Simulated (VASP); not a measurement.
Set up this calculation in VASP 6.6.1, as the native input.

| Property | Result |
| --- | --- |
| Task | single point |
| Functional | RPBE |
| Potentials or basis | VASP PAW PBE potentials, release 64 (Na_pv, In_d, H) |
| Cutoff | 400 eV |
| k mesh | 4 × 4 × 4 |
| Occupations | methfessel-paxton, width 0.0185 eV |
| Spin | no spin polarisation |
| Dipole correction | no |
| k mesh for the DOS | 6 × 6 × 6 |
| Occupations for the DOS | tetrahedron |
| Further INCAR settings | ALGO = Normal; EDIFF = 1e-06 |

The system is NaInH2.

```
Na In H
1.0
    -3.30507    3.33563    2.83354
     3.28652   -3.35655    2.83627
     3.38683    3.43831   -2.85752
Na In H
2 2 4
Cartesian
  3.4398 3.3645 -1.3869
  3.3674 3.3529 1.2897
  0.0641 3.3781 1.3072
  3.3481 0.0019 1.4797
  1.3290 4.4639 0.0310
  2.0157 1.3117 0.0784
  2.0316 -1.1643 3.1192
  1.2901 2.0829 2.9076
```

These files were run (other wordings do the same):

POSCAR

```
NaInH2
1.0
   -3.3050670000      3.3356260000      2.8335440000
    3.2865160000     -3.3565540000      2.8362670000
    3.3868270000      3.4383150000     -2.8575230000
Na In H
2 2 4
Direct
    0.2491690000      0.2681520000      0.9985890000
    0.7210680000      0.7306550000      0.9889060000
    0.7320320000      0.2368100000      0.5034850000
    0.2578590000      0.7653370000      0.4975210000
    0.6656560000      0.2000970000      0.8478320000
    0.2058300000      0.3155280000      0.4898360000
    0.3766500000      0.8586550000      0.1341980000
    0.8216080000      0.7058350000      0.4977600000
```

INCAR.step1

```
SYSTEM = NaInH2
ALGO     = Normal         ! electronic algorithm
EDIFF    = 1E-6           ! SCF threshold, eV
ENCUT    = 400            ! plane-wave cutoff, eV
GGA      = RP             ! functional
GGA_COMPAT= .FALSE.      
ISIF     = 2              ! what is computed and relaxed
ISMEAR   = 1              ! smearing method
LASPH    = .TRUE.         ! aspherical terms in the spheres
LCHARG   = .TRUE.         ! write CHGCAR
LORBIT   = 11             ! projections on sites
LREAL    = .FALSE.        ! projectors in reciprocal space
LWAVE    = .FALSE.        ! write WAVECAR
NBANDS   = 32             ! bands
NEDOS    = 2001           ! points of the DOS
NELM     = 120            ! most SCF steps
PREC     = Accurate       ! precision mode
SIGMA    = 0.0185         ! smearing width, eV
```

KPOINTS.step1

```
k-points
0
G
  4 4 4
  0 0 0
```

INCAR.step2

```
SYSTEM = NaInH2
ALGO     = Normal         ! electronic algorithm
EDIFF    = 1E-6           ! SCF threshold, eV
ENCUT    = 400            ! plane-wave cutoff, eV
GGA      = RP             ! functional
GGA_COMPAT= .FALSE.      
ICHARG   = 11             ! starting density
ISIF     = 2              ! what is computed and relaxed
ISMEAR   = -5             ! smearing method
LASPH    = .TRUE.         ! aspherical terms in the spheres
LCHARG   = .FALSE.        ! write CHGCAR
LORBIT   = 11             ! projections on sites
LREAL    = .FALSE.        ! projectors in reciprocal space
LWAVE    = .FALSE.        ! write WAVECAR
NEDOS    = 2001           ! points of the DOS
NELM     = 120            ! most SCF steps
PREC     = Accurate       ! precision mode
SIGMA    = 0.0185         ! smearing width, eV
```

KPOINTS.step2

```
k-points
0
G
  6 6 6
  0 0 0
```

Potentials or basis: VASP PAW PBE potentials, release 64 (Na_pv, In_d, H).

Command:

```sh
$ cat potpaw_PBE.64/Na_pv/POTCAR potpaw_PBE.64/In_d/POTCAR potpaw_PBE.64/H/POTCAR > POTCAR
$ cp INCAR.step1 INCAR
$ cp KPOINTS.step1 KPOINTS
$ mpirun -np 1 vasp_std > vasp.out
$ cp INCAR.step2 INCAR
$ cp KPOINTS.step2 KPOINTS
$ mpirun -np 1 vasp_std > vasp.out
```

It gave:

* Valence electrons inside the program's atomic spheres: Na 6.03; In 11.43, 11.41; H 0.49, 0.47 (each value once)

Caveat: the k points lie up to 0.36 Å⁻¹ apart.

Wall time 4 min on 1 thread of Intel(R) Xeon(R) Processor (Emerald Rapids), on a shared host, peak memory 0.37 GiB.
